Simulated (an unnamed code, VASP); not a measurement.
**SnPb3Se4 in VASP and in the unnamed code**

```
Sn Pb Se
1.0
     6.20546   -0.00109   -0.00152
    -0.00113    6.20399    0.00313
    -0.00155    0.00310    6.20384
Sn Pb Se
1 3 4
Direct
  0.98524 0.01555 0.01522
  0.49653 0.00374 0.50374
  0.99603 0.50324 0.50341
  0.49641 0.50364 0.00392
  0.50240 0.49748 0.49745
  0.00062 0.47761 0.99936
  0.52223 0.99917 0.99911
  0.00054 0.99958 0.47780
```

Change from the starting cell: cell x1, atoms moved at random (sigma 0.1 Å) and cell strained at random (1.5 %), then relaxed without symmetry.

Alike in both runs: functional PBE; k mesh 4 × 4 × 4; occupations gaussian, width 0.2 eV; no spin polarisation.

The unnamed code relaxed the structure, and its values are those at the end. VASP's run is a single point on that final structure, the one shown.

|  | VASP | unnamed code |
| --- | --- | --- |
| version | VASP 6.6.1 | unnamed code |
| potentials or method | VASP PAW PBE potentials, release 64 (Sn_d, Pb_d, Se) | scalar-relativistic, plane waves, PAW |
| plane-wave cutoff (eV) | 520 | 420 |
| valence electrons in the cell | 80 | 120 |

|  | VASP | unnamed code | unnamed code less VASP |
| --- | --- | --- | --- |
| gap on the k mesh at the Fermi level (eV) | 0.13 | 0.13 | 0.000 |
| least direct gap on the mesh (eV) | 0.13 | 0.13 | 0.000 |
| pressure (GPa) | 0.0 | 0.0 | +0.01 |
| rms of the force components (eV/Å) | 0.006 | 0.008 | +0.0015 |

With one functional, cell and mesh, what is left measures potentials, basis and numerics. VASP's potentials hold 80 valence electrons a cell and the unnamed code's 120, so a difference there can come from the potentials and not from the codes.

Spin-orbit coupling is off throughout.

Run times:

- unnamed code: 29 s of wall time on 4 threads of an AMD EPYC 9R45 (Zen 5), started by `dft run input.yaml --threads 4 --pin off --max-ram 8192MiB --backend cpu --events-out ev --progress --plain --runs-dir out`.

Each run was timed once on a host shared with other jobs, which can slow it. The unnamed code's time covers its whole relaxation, of 6 steps. The unnamed code was a development build. These times show the scale of the cost.
